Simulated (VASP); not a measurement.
Here is a VASP 6.6.1 calculation.

The input INCAR:

```
ALGO = Normal ; EDIFF = 1E-6
ENCUT = 600 ; GGA = PE
GGA_COMPAT = F ; ISIF = 2
ISMEAR = 0 ; LASPH = T
LCHARG = F ; LREAL = F
LWAVE = F ; NBANDS = 21
NELM = 120 ; PREC = Accurate
SIGMA = 0.15
```

File KPOINTS:

```
k-points
0
Gamma
  4 4 2
```

The input POSCAR:

```
Be3TeSe2
1.0
    4.5941897724     -0.0000000033      0.0000000000
   -2.2970948833      3.9786850544      0.0000000000
    0.0000000000      0.0000000000      8.4288168668
Be Te Se
3 1 2
Direct
    0.0000000000      0.0000000000      0.7423028560
    0.0000000000      0.0000000000      0.2576971440
    0.0000000000      0.0000000000      0.5000000000
    0.0000000000      0.0000000000      0.0000000000
    0.3333333333      0.6666666667      0.5000000000
    0.6666666667      0.3333333333      0.5000000000
```

Potentials or basis: VASP PAW PBE potentials, release 64 (Be, Te, Se).

Command:

```console
$ cat potpaw_PBE.64/Be/POTCAR potpaw_PBE.64/Te/POTCAR potpaw_PBE.64/Se/POTCAR > POTCAR
$ mpirun -np 1 vasp_std > vasp.out
```

Task: What does it give for the band gap on the k mesh?

Result: Zero (bands 12 and 13 overlap by 0.30 eV).

Task: What does it give for the largest force?

Result: 0.027 eV/Å.

Task: What does it give for the pressure?

Result: 0.2 GPa.

Forces on the atoms (eV/Å):
```
Be   0.000  0.000 -0.027
Be   0.000  0.000  0.027
Be   0.000  0.000  0.000
Te   0.000  0.000  0.000
Se   0.000  0.000  0.000
Se   0.000  0.000  0.000
```

Caveat: the k points lie up to 0.39 Å⁻¹ apart; semilocal functionals underestimate gaps, and a narrow one can read as zero; spin-orbit coupling is left out, which moves the levels of the heavy elements.

Time and hardware: the PBE single point behind this (6 atoms in its input) took 62 s on one MPI rank of Intel Xeon (Emerald Rapids). The host was shared, so the time is rough.
